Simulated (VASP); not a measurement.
Input of a VASP 6.6.1 run:

INCAR

```
PREC = Accurate ; ENCUT = 600
EDIFF = 1E-6 ; ISMEAR = 0
SIGMA = 0.05 ; LREAL = F
LASPH = T ; NELM = 200
ALGO = Normal ; ISIF = 2
LWAVE = F ; LCHARG = F
ISPIN = 2 ; MAGMOM = 3.06 -0.09
LORBIT = 11 ; LMAXMIX = 6
LDAU = T ; LDAUTYPE = 1
LDAUL = 3 -1 ; LDAUU = 8 0
LDAUJ = 0.5 0 ; LDAUPRINT = 1
GGA = PE ; NBANDS = 25
GGA_COMPAT = F
```

KPOINTS

```
Automatic mesh
0
Gamma
  7 7 7
```

File POSCAR:

```
ErO
1.0
    0.0000000000      2.5020698400      2.5020698400
    2.5020698400      0.0000000000      2.5020698400
    2.5020698400      2.5020698400      0.0000000000
Er O
1 1
Direct
    0.0000000000      0.0000000000      0.0000000000
    0.2500000000      0.2500000000      0.2500000000
```

Potentials or basis: VASP PAW PBE potentials, release 64 (Er, O).

The run is started by

```console
$ cat potpaw_PBE.64/Er/POTCAR potpaw_PBE.64/O/POTCAR > POTCAR
$ mpirun -np 1 vasp_std > vasp.out
```

**Question.** Predict the site moments.

**Answer.** Er +2.93; O -0.02 μB.

**Question.** Predict the pressure.

**Answer.** 18.8 GPa.

**Question.** Predict the net moment.

**Answer.** 2.82 μB per cell.

Eigenvalues of the final occupation matrices:
| site | spin | trace | eigenvalues |
| --- | --- | --- | --- |
| site 1 f | 1 | 6.99 | 1.00 1.00 1.00 1.00 1.00 1.00 1.00 |
| site 1 f | 2 | 4.01 | 0.01 0.01 0.01 1.00 1.00 1.00 1.00 |

Caveat: the magnetic or orbital state may not be the lowest; the cell stands under pressure; spin-orbit coupling is left out, which moves the levels of the heavy elements.

Time and hardware: the PBE+U single point behind this (2 atoms in its input) took 1.8 min on one MPI rank of Intel Xeon 8481C. The host was shared, so the time is rough.
